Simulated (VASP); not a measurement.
A run of VASP 6.6.1:

File INCAR:

```
SYSTEM = WSe2
  PREC = Accurate
  ENCUT = 400
  EDIFF = 1E-6
  ISMEAR = 0
  SIGMA = 0.04
  LREAL = .False.
  LASPH = .True.
  NELM = 120
  ALGO = Normal
  ISIF = 2
  LWAVE = .False.
  LCHARG = .True.
  LDIPOL = .True.
  IDIPOL = 3
  DIPOL = 0.5 0.5 0.427
  GGA = PS
  IVDW = 12
  LELF = .True.
  LVHAR = .True.
  LVACPOTAV = .True.
  NBANDS = 20
  GGA_COMPAT = .False.
  NELMDL = -8
```

KPOINTS

```
Automatic mesh
0
Gamma
  12 12 1
  0 0 0
```

File POSCAR:

```
WSe2
1.0
    3.2979551682      0.0000000000      0.0000000000
   -1.6489775841      2.8561129562      0.0000000000
    0.0000000000      0.0000000000     21.5600000000
Se W
2 1
Direct
    0.6666666667      0.3333333333      0.3502358086
    0.6666666667      0.3333333333      0.5040370513
    0.3333333333      0.6666666667      0.4271528106
```

Potentials or basis: VASP PAW PBE potentials, release 64 (Se, W_sv).

Run with:

```console
$ cat potpaw_PBE.64/Se/POTCAR potpaw_PBE.64/W_sv/POTCAR > POTCAR
$ mpirun -np 1 vasp_std > vasp.out
```

Hardware: 1 thread of Intel Xeon 6975P-C, with other jobs on the host.

Q: How long does it take, and how much memory?

A: It took 92 s on 1 thread of Intel Xeon 6975P-C, on a shared host, peak memory 0.29 GiB. Counts: scf iterations 24, k points 19.
